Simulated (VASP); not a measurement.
# GdSi3 (Pm-3m) in VASP: vibrations by perturbation theory with PBEsol

Aim: the vibrations by perturbation theory of GdSi3 with PBEsol.

All numbers are computed with VASP 6.6.1; they aren't measurements. Logs are shortened: lines on timing, memory, paths and dates and some standing lists are left out, and cuts for length are marked.

**1. The cell of the first run**

Symmetry: Pm-3m, No. 221, cubic system. The conventional cell has a = 4.088 Å, b = 4.088 Å, c = 4.088 Å, α = 90.00°, β = 90.00°, γ = 90.00°. Gd (site symmetry m-3m) has 12 Si at 2.89 Å within 3.8 Å. Si (site symmetry 4/mmm) has 4 Gd at 2.89 Å and 8 Si at 2.89 Å within 3.8 Å.

**2. Vibrations by perturbation theory, PBEsol, collinear spin, ferromagnetic start**

The input, INCAR:

```
PREC = Accurate
ENCUT = 600
EDIFF = 1E-8
ISMEAR = 0
SIGMA = 0.15
LREAL = F
LASPH = T
NELM = 200
ALGO = Normal
ISIF = 2
LWAVE = F
LCHARG = F
ISPIN = 2
MAGMOM = 7.46 0 0 0
LORBIT = 11
LMAXMIX = 6
GGA = PS
IBRION = 8
NSW = 1
GGA_COMPAT = F
KPAR = 4
```

The input, KPOINTS:

```
Automatic mesh
0
Gamma
  8 8 8
```

The input, POSCAR:

```
GdSi3
1.0
    4.0877524127      0.0000000000      0.0000000000
    0.0000000000      4.0877524127      0.0000000000
    0.0000000000      0.0000000000      4.0877524127
Gd Si
1 3
Direct
    0.0000000000      0.0000000000      0.0000000000
    0.0000000000      0.5000000000      0.5000000000
    0.5000000000      0.5000000000      0.0000000000
    0.5000000000      0.0000000000      0.5000000000
```

Potentials or basis: VASP PAW PBE potentials, release 64 (Gd, Si).

Launch:

```sh
$ cat potpaw_PBE.64/Gd/POTCAR potpaw_PBE.64/Si/POTCAR > POTCAR
$ mpirun -np 4 vasp_std > vasp.out
```

OUTCAR:

```text
PREC = Accurate
   ENCUT = 600
   EDIFF = 1E-8
   ISMEAR = 0
   LREAL = F
   LASPH = T
   NELM = 200
   ISIF = 2
   ISPIN = 2
   LORBIT = 11
   GGA = PS
   IBRION = 8
   NSW = 1

 ion  position               nearest neighbor table
   1  0.000  0.000  0.000-   2 2.89   3 2.89   4 2.89   2 2.89   4 2.89   2 2.89   3 2.89   2 2.89
                             3 2.89   4 2.89   4 2.89   3 2.89
   2  0.000  0.500  0.500-   1 2.89   3 2.89   4 2.89   1 2.89   3 2.89   1 2.89   4 2.89   1 2.89
                             3 2.89   4 2.89   3 2.89   4 2.89
   3  0.500  0.500  0.000-   1 2.89   2 2.89   4 2.89   2 2.89   4 2.89   1 2.89   4 2.89   4 2.89
                             1 2.89   2 2.89   2 2.89   1 2.89
   4  0.500  0.000  0.500-   1 2.89   2 2.89   3 2.89   1 2.89   3 2.89   2 2.89   3 2.89   3 2.89
                             1 2.89   2 2.89   1 2.89   2 2.89

  LATTYP: Found a simple cubic cell.
 ALAT       =     4.0877524127

  Lattice vectors:

 A1 = (   4.0877524127,   0.0000000000,   0.0000000000)
 A2 = (   0.0000000000,   4.0877524127,   0.0000000000)
 A3 = (   0.0000000000,   0.0000000000,   4.0877524127)

Analysis of symmetry for initial positions (statically):
=====================================================================
 Subroutine PRICEL returns:
 Original cell was already a primitive cell.

 Routine SETGRP: Setting up the symmetry group for a
 simple cubic supercell.

 Subroutine GETGRP returns: Found 48 space group operations
 (whereof 48 operations were pure point group operations)
 out of a pool of 48 trial point group operations.
[... 1494 lines left out ...]

 Free energy of the ion-electron system (eV)
  ---------------------------------------------------
  ---------------------------------------------------
  free energy    TOTEN  =        -0.01973535 eV

  energy without entropy =       -0.01973535

------------------------ aborting loop because EDIFF is reached ----------------------------------------

 INTERNAL STRAIN TENSOR  FOR ION    2  DIRECTION 2   (eV/Angst):
 -----------------------------------------------------------------------------
    -0.00358  0.00000  0.00000
     0.00000  0.03561  0.00000
     0.00000  0.00000 -0.02305

 INTERNAL STRAIN TENSOR FOR ION    4 for displacements in x,y,z  (eV/Angst):
          X           Y           Z          XY          YZ          ZX
  --------------------------------------------------------------------------------
  x     0.00000     0.00000     0.00000     0.00000     0.00000     0.00000
  y     0.00000     0.00000     0.00000     0.00000     0.00000     0.00000
  z     0.00000     0.00000     0.00000     0.00000     0.00000     0.00000

 SECOND DERIVATIVES (NOT SYMMETRIZED)
 ------------------------------------
               1X          1Y          1Z          2X          2Y          2Z          3X          3Y          3Z          4X          4Y          4Z
  1X   -12.318844   -0.000000    0.000000   -1.090516   -0.000000    0.000000    6.704680   -0.000000    0.000000    6.704680    0.000000    0.000000
  1Y     0.000000  -12.318844   -0.000000    0.000000    6.704680   -0.000000   -0.000000    6.704680    0.000000    0.000000   -1.090516   -0.000000
  1Z    -0.000000    0.000000  -12.318844    0.000000   -0.000000    6.704680    0.000000    0.000000   -1.090516   -0.000000    0.000000    6.704680
  2X    -1.152182   -0.000000   -0.000000    0.726098    0.000000    0.000000    0.213042   -0.000000   -0.000000    0.213042    0.000000   -0.000000
  2Y     0.000000    6.008878    0.000000    0.000000   -6.592933    0.000000    0.000000    0.404828    0.000000    0.000000    0.179227    0.000000
  2Z     0.000000    0.000000    6.008878    0.000000    0.000000   -6.592933    0.000000    0.000000    0.179227    0.000000    0.000000    0.404828
  3X     6.008878    0.000000    0.000000    0.179227    0.000000    0.000000   -6.592933    0.000000    0.000000    0.404828    0.000000    0.000000
  3Y     0.000000    6.008878    0.000000    0.000000    0.404828    0.000000    0.000000   -6.592933    0.000000    0.000000    0.179227    0.000000
  3Z    -0.000000   -0.000000   -1.152182   -0.000000   -0.000000    0.213042   -0.000000   -0.000000    0.726098   -0.000000   -0.000000    0.213042
  4X     6.008878    0.000000    0.000000    0.179227    0.000000    0.000000    0.404828    0.000000    0.000000   -6.592933    0.000000    0.000000
  4Y    -0.000000   -1.152182    0.000000   -0.000000    0.213042    0.000000   -0.000000    0.213042   -0.000000    0.000000    0.726098   -0.000000
  4Z     0.000000    0.000000    6.008878    0.000000    0.000000    0.404828    0.000000    0.000000    0.179227    0.000000    0.000000   -6.592933

 Eigenvectors and eigenvalues of the dynamical matrix
 ----------------------------------------------------

   1 f  =    8.605567 THz    54.070374 2PiTHz  287.050825 cm-1    35.589750 meV
             X         Y         Z           dx          dy          dz
      0.000000  0.000000  0.000000    -0.510416   -0.088271    0.000000
      0.000000  2.043876  2.043876    -0.051454    0.102880   -0.000000
      2.043876  2.043876  0.000000     0.594890    0.102880   -0.000000
      2.043876  0.000000  2.043876     0.594890   -0.008898    0.000000
[... 71 lines left out ...]
  12 f/i=    2.708575 THz    17.018478 2PiTHz   90.348331 cm-1    11.201760 meV
             X         Y         Z           dx          dy          dz
      0.000000  0.000000  0.000000    -0.194769   -0.239029    0.002327
      0.000000  2.043876  2.043876     0.595298   -0.070948    0.000691
      2.043876  2.043876  0.000000    -0.057811   -0.070948   -0.007112
      2.043876  0.000000  2.043876    -0.057811    0.730576    0.000691

--------------------------------------------------------------------------------------------------------

 ELASTIC MODULI CONTR FROM IONIC RELAXATION (kBar)
 Direction    XX          YY          ZZ          XY          YZ          ZX
 --------------------------------------------------------------------------------
 XX           0.0000      0.0000      0.0000      0.0000      0.0000      0.0000
 YY           0.0000      0.0000      0.0000      0.0000      0.0000      0.0000
 ZZ           0.0000      0.0000      0.0000      0.0000      0.0000      0.0000
 XY           0.0000      0.0000      0.0000      0.0000      0.0000      0.0000
 YZ           0.0000      0.0000      0.0000      0.0000      0.0000      0.0000
 ZX           0.0000      0.0000      0.0000      0.0000      0.0000      0.0000
 --------------------------------------------------------------------------------

 total charge

# of ion       s       p       d       f       tot
--------------------------------------------------
    1        2.029   5.591   0.718   7.055  15.393
    2        0.823   0.762   0.000   0.000   1.585
    3        0.823   0.762   0.000   0.000   1.585
    4        0.823   0.762   0.000   0.000   1.585
--------------------------------------------------
tot          4.498   7.877   0.718   7.055  20.147

 magnetization (x)

# of ion       s       p       d       f       tot
--------------------------------------------------
    1       -0.003  -0.069   0.060   6.662   6.650
    2       -0.006  -0.023   0.000   0.000  -0.029
    3       -0.006  -0.023   0.000   0.000  -0.029
    4       -0.006  -0.023   0.000   0.000  -0.029
--------------------------------------------------
tot         -0.022  -0.137   0.060   6.662   6.563
```

OSZICAR:

```text
N       E                     dE             d eps       ncg     rms          rms(c)
DAV:   1     0.159190396662E+03    0.15919E+03   -0.12262E+04  4600   0.621E+03
DAV:   2    -0.415879802703E+01   -0.16335E+03   -0.14058E+03  5007   0.496E+02
DAV:   3    -0.269979113172E+02   -0.22839E+02   -0.22379E+02  5097   0.121E+02
DAV:   4    -0.289483264703E+02   -0.19504E+01   -0.19329E+01  6201   0.290E+01
[... 97 lines left out ...]
RMM:  18    -0.197336456230E-01   -0.57702E-06   -0.40448E-05 26632   0.932E-03    0.484E-03
RMM:  19    -0.197338751730E-01   -0.22955E-06   -0.48490E-05 29001   0.916E-03    0.524E-03
RMM:  20    -0.197351649012E-01   -0.12897E-05   -0.64252E-05 28421   0.907E-03    0.540E-03
RMM:  21    -0.197353481650E-01   -0.18326E-06   -0.69996E-05 26721   0.892E-03    0.507E-03
 Linear response finished
```

Wall time 7.3 min (4 MPI ranks of Intel Xeon 6975P-C (Granite Rapids), shared host); peak memory 1 GiB.

What came out:

- Net moment: 6.64 μB per cell
- Site moments: Gd +6.65; Si -0.03 μB
- Valence electrons inside the program's atomic spheres: Gd 15.39; Si 1.58
- Highest phonon frequency at Γ: 287 cm⁻¹
- Most unstable mode: 90i cm⁻¹

Phonon frequencies in cm⁻¹ (negative: imaginary):
| q point | frequencies |
| --- | --- |
| (0.000, 0.000, 0.000) | -90 -90 -90 -7 -7 -7 260 260 260 287 287 287 |

Caveat: some modes are imaginary; spin-orbit coupling is left out, which moves the levels of the heavy elements; semilocal functionals describe open f shells poorly, which spoils levels, moments and volumes.
